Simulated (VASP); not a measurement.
# BN: relaxation of cell and atoms with r2SCAN

Crystal: BN.

```
CELL_PARAMETERS angstrom
0.00000 1.81300 1.81300
1.81300 0.00000 1.81300
1.81300 1.81300 0.00000
ATOMIC_POSITIONS crystal
B 0.00000 0.00000 0.00000
N 0.25000 0.25000 0.25000
```

* Program: VASP 6.6.1
* Task: relaxation of cell and atoms
* Functional: r2SCAN
* Potentials or basis: VASP PAW PBE potentials, release 64 (B, N)
* Cutoff: 660 eV
* k mesh: 14 × 14 × 14
* Occupations: gaussian, width 0.02 eV
* Spin: no spin polarisation
* Dipole correction: no
* Further INCAR settings: ALGO = Normal; EDIFF = 1e-07; IBRION = 2; EDIFFG = -0.002; NSW = 100; ISIF = 3

```
Relaxed volume                        : 5.90 Å³/atom
Relaxed cell                          : a = 2.555 Å, b = 2.555 Å, c = 2.555 Å, α = 60.00°, β = 60.00°, γ = 60.00°
Space group after relaxing (to 0.1 Å) : F-43m (No. 216)
Energy gained by relaxing             : 0.8 meV/atom
Ionic steps                           : 3
Pressure after relaxing               : 0.0 GPa
Band gap on the k mesh                : 4.98 eV (least direct gap 9.53 eV)
```

Step by step:
| step | energy change (eV) | largest force (eV/Å) | pressure (GPa) | volume (Å³) |
| --- | --- | --- | --- | --- |
| 1 | 0.0000 | 0.0000 | -4.03 | 11.92 |
| 2 | 0.0003 | 0.0000 | 4.51 | 11.66 |
| 3 | -0.0016 | 0.0000 | 0.00 | 11.79 |

Final structure:
```
B N
1.0
     0.00000    1.80666    1.80666
     1.80666    0.00000    1.80666
     1.80666    1.80666    0.00000
B N
1 1
Direct
  0.00000 0.00000 0.00000
  0.25000 0.25000 0.25000
```

Levels at points of the mesh, in eV from the valence-band top:
```
           k point  band 2  band 3  band 4  band 5  band 6  band 7
(0.00, 0.00, 0.00)    0.00    0.00    0.00    9.53    9.53    9.53
(0.50, 0.00, 0.00)  -11.10   -2.02   -2.02   10.80   11.48   11.48
(0.50, 0.50, 0.00)   -9.33   -5.10   -5.10    4.98    9.82   19.28
```

It took 120 s on 1 thread of Intel Xeon 8481C (shared host), peak memory 0.15 GiB.

Caveat: the PAW data sets were made with another functional, which shifts forces and pressure a little. A k mesh can miss the band edges.
